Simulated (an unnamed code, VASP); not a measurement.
# CuHg7Te8: VASP beside the unnamed code

```
CELL_PARAMETERS angstrom
0.00000 6.45300 6.45300
6.45300 0.00000 6.45300
6.45300 6.45300 0.00000
ATOMIC_POSITIONS crystal
Cu 0.00000 0.00000 0.00000
Hg 0.00713 0.00713 0.49287
Hg 0.00713 0.49287 0.00713
Hg 0.00713 0.49287 0.49287
Hg 0.49287 0.00713 0.00713
Hg 0.49287 0.00713 0.49287
Hg 0.49287 0.49287 0.00713
Hg 0.50000 0.50000 0.50000
Te 0.11666 0.11666 0.11666
Te 0.11666 0.11666 0.65002
Te 0.11666 0.65002 0.11666
Te 0.12254 0.62582 0.62582
Te 0.65002 0.11666 0.11666
Te 0.62582 0.12254 0.62582
Te 0.62582 0.62582 0.12254
Te 0.62582 0.62582 0.62582
```

Alike in both runs: task single point; functional PBEsol; k mesh 3 × 3 × 3; occupations gaussian, width 0.05 eV; collinear spin; Hubbard terms Cu d U = 5.0 eV.

|  | VASP | unnamed code |
| --- | --- | --- |
| version | VASP 6.6.1 | unnamed code |
| potentials or method | VASP PAW PBE potentials, release 64 (Cu, Hg, Te) | scalar-relativistic, plane waves, PAW |
| plane-wave cutoff (eV) | 520 | 420 |
| valence electrons in the cell | 143 | 287 |

|  | VASP | unnamed code | unnamed code less VASP |
| --- | --- | --- | --- |
| gap on the k mesh at the Fermi level (eV) | none | none | - |
| pressure (GPa) | -0.8 | -0.9 | -0.08 |
| rms of the force components (eV/Å) | 0.020 | 0.002 | -0.0180 |
| net moment per atom (μB) | 0.00 | 0.00 | 0.000 |

VASP's potentials were made for PBE, not for PBEsol. The programs project onto different local orbitals, so the same U acts differently, and such runs can settle in different states. Atom by atom the forces differ by 0.020 eV/Å (rms over components). A gap of «none» marks a metal or a gap that the smearing closes. VASP's potentials hold 143 valence electrons a cell and the unnamed code's 287, so a difference there can come from the potentials and not from the codes. The unnamed code's warnings: filled band counts differ across k points, seeded moment not kept.

Spin-orbit coupling is off throughout.

Cost of the runs:

- unnamed code: 22 s of wall time on 8 threads of an AMD EPYC 7R43 (Zen 3), started by `dft run input.yaml --threads 8 --pin off --max-ram 16384MiB --backend cpu --events-out ev --progress --plain --runs-dir out`.

Each run was timed once on a shared host, so it is rough. A time includes anything else that the run computed. The unnamed code was a development build. These times show the scale of the cost.
